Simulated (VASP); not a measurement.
Runs of VASP 6.6.1 on Zr. The structure is that of space group Fm-3m (No. 225), or close to it. The cells are those of the table. 

| task | cell | k mesh | gap on the mesh (eV) | pressure (GPa) |
| --- | --- | --- | --- | --- |
| single point | a = 3.201 Å, angles 60.0°, 1 atom | 14 × 14 × 14 | none | 0.1 |
| single point | a = 3.201 Å, angles 60.0°, 1 atom | 6 × 6 × 6 | none | 0.0 |
| relaxation of cell and atoms | relaxed from a = 3.201 Å, angles 60.0°, 1 atom | 14 × 14 × 14 | none | 0.1 |
| single point | a = 3.400 Å, angles 60.0°, 1 atom | 6 × 6 × 6 | none | (a) |
| relaxation of cell and atoms | relaxed from a = 3.400 Å, angles 60.0°, 1 atom | 6 × 6 × 6 | none | -0.2 |

Alike in all rows: level PBE; potentials or basis VASP PAW PBE potentials, release 64 (Zr_sv); no spin polarisation; cutoff (eV) 500; smearing gaussian 0.1 eV.

Task: Estimate the missing entries.

Result: (a) -11.7.

Caveats: some runs use coarse meshes; the relaxation stopped at its first step, so nothing moved (some runs).

A k mesh can miss the band edges, and the runs leave out spin-orbit coupling on Zr.

A gap of «none» marks levels without a gap at the run's occupations.

Wall time of the runs: PBE single point (3 runs), 6.1 to 27 s each; PBE cell relaxation (2 runs), 21 to 22 s each. They ran on one MPI rank of AMD EPYC 7R43 (Zen 3). Launch command: `mpirun -np 1 vasp_std > vasp.out`. The times give a sense of scale, and aren't a controlled comparison. The hosts were shared with other jobs, which can slow a run.
